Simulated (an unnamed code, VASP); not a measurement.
**One calculation of Cs, two programs**

```xyz
2
Lattice="5.4809 0.0000 0.0000 -2.7404 4.7466 0.0000 0.0000 0.0000 8.9820" Properties=species:S:1:pos:R:3 pbc="T T T"
Cs    0.0000    3.1644    2.2455
Cs    2.7404    1.5822    6.7365
```

Alike in both runs: functional PBE; k mesh 7 × 7 × 4; occupations fermi-dirac, width 0.1 eV; no spin polarisation.

The unnamed code relaxed the structure, and its values are those at the end. VASP's run is a single point on that final structure, the one shown.

```csv
,VASP,unnamed code
version,VASP 6.6.1,unnamed code
potentials or method,"VASP PAW PBE potentials, release 64 (Cs_sv)","plane waves (420 eV) with PAW, scalar-relativistic"
plane-wave cutoff (eV),520,420
valence electrons in the cell,18,18
```

|  | VASP | unnamed code | unnamed code less VASP |
| --- | --- | --- | --- |
| pressure (GPa) | 0.0 | 0.0 | +0.01 |

Spin-orbit coupling is off throughout.
